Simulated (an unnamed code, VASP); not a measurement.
Two plane-wave programs on BN

```
B N
1.0
     0.00000    1.78994    1.78994
     1.78994    0.00000    1.78994
     1.78994    1.78994    0.00000
B N
1 1
Direct
  0.00000 0.00000 0.00000
  0.25000 0.25000 0.25000
```

Alike in both runs: functional LDA; k mesh 12 × 12 × 12; occupations gaussian, width 0.02 eV; no spin polarisation.

The unnamed code relaxed the structure, and its values are those at the end. VASP's run is a single point on that final structure, the one shown.

```csv
,VASP,unnamed code
version,VASP 6.6.1,unnamed code
potentials or method,"VASP PAW LDA potentials, release 64 (B, N), cutoff 600 eV","scalar-relativistic, plane waves, PAW"
valence electrons in the cell,8,8
```

The unnamed code gave:

- gap on the k mesh at the Fermi level (eV): 4.39
- least direct gap on the mesh (eV): 8.83
- pressure (GPa): 0.0

**Question.** Estimate VASP's values.

**Answer.** gap on the k mesh at the Fermi level (eV): 4.38; least direct gap on the mesh (eV): 8.82; pressure (GPa): 1.0.

LDA's correlation is that of Perdew and Zunger in VASP and of Perdew and Wang (1992) in the unnamed code.

Cost of the runs:

|  | unnamed code | VASP |
| --- | --- | --- |
| wall time | 0.71 s | not given |
| run on | 4 threads | 1 core |
| processor | Arm Neoverse V2 | Intel Xeon Platinum 8488C (Sapphire Rapids) |
| launch command | `dft run input.yaml --threads 4 --pin off --max-ram 10240MiB --backend cpu --events-out ev --progress --plain --runs-dir out` | `mpirun -np 1 vasp_std > vasp.out` |

Each run was timed once on a host shared with other jobs, which can slow it. The unnamed code's time covers its whole relaxation, of 2 steps. The unnamed code was a development build. These times show the scale of the cost.
